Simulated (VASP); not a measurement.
Write the native input for VASP 6.6.1 that does the following.

```
Task                   : single point
Functional             : LDA
Potentials or basis    : VASP PAW LDA potentials, release 64 (Sn_d, O)
Cutoff                 : 520 eV
k mesh                 : 6 × 6 × 6
Occupations            : gaussian, width 0.05 eV
Spin                   : no spin polarisation
Dipole correction      : no
Further INCAR settings : ALGO = Normal; EDIFF = 1e-06; NBANDS = 64
```

The structure of SnO2 lies in POSCAR:

```
SnO2
1.0
    4.4086093161      0.0000000000      0.0000000000
    0.0000000000      5.7837009123      0.0000000000
    0.0000000000      0.0000000000      4.8775441564
Sn O
4 8
Direct
    0.5000000000      0.6673419135      0.7500000000
    0.0000000000      0.8326580865      0.2500000000
    0.5000000000      0.3326580865      0.2500000000
    0.0000000000      0.1673419135      0.7500000000
    0.7309254637      0.6050162923      0.0776916535
    0.2309254637      0.8949837077      0.9223083465
    0.7690745363      0.8949837077      0.5776916535
    0.2690745363      0.6050162923      0.4223083465
    0.7309254637      0.3949837077      0.5776916535
    0.2309254637      0.1050162923      0.4223083465
    0.7690745363      0.1050162923      0.0776916535
    0.2690745363      0.3949837077      0.9223083465
```

These files were run (other wordings do the same):

INCAR

```
ALGO     = Normal         # electronic algorithm
EDIFF    = 1E-6           # SCF threshold, eV
ENCUT    = 520            # plane-wave cutoff, eV
ISIF     = 2              # what is computed and relaxed
ISMEAR   = 0              # smearing method
LASPH    = True           # aspherical terms in the spheres
LCHARG   = False          # write CHGCAR
LREAL    = False          # projectors in reciprocal space
LWAVE    = False          # write WAVECAR
NBANDS   = 64             # bands
NELM     = 60             # most SCF steps
PREC     = Accurate       # precision mode
SIGMA    = 0.05           # smearing width, eV
```

KPOINTS

```
k-points
0
Gamma
  6 6 6
```

Potentials or basis: VASP PAW LDA potentials, release 64 (Sn_d, O).

The run is started by

```console
$ cat potpaw_LDA.64/Sn_d/POTCAR potpaw_LDA.64/O/POTCAR > POTCAR
$ mpirun -np 1 vasp_std > vasp.out
```

It gave:

```json
{
  "Pressure": "35.7 GPa",
  "Largest force": "1.156 eV/Å",
  "Band gap on the k mesh": "2.89 eV (least direct gap 2.91 eV)"
}
```

Caveat: the stress differs along the axes, from 23 to 47 GPa; spin-orbit coupling is left out, which moves the levels of the heavy elements; forces of over 1 eV/Å act on the atoms, so gaps and moduli don't describe the material at rest.

Wall time 12 min on 1 thread of Intel Xeon 8481C, with other jobs on the host, peak memory 0.44 GiB.
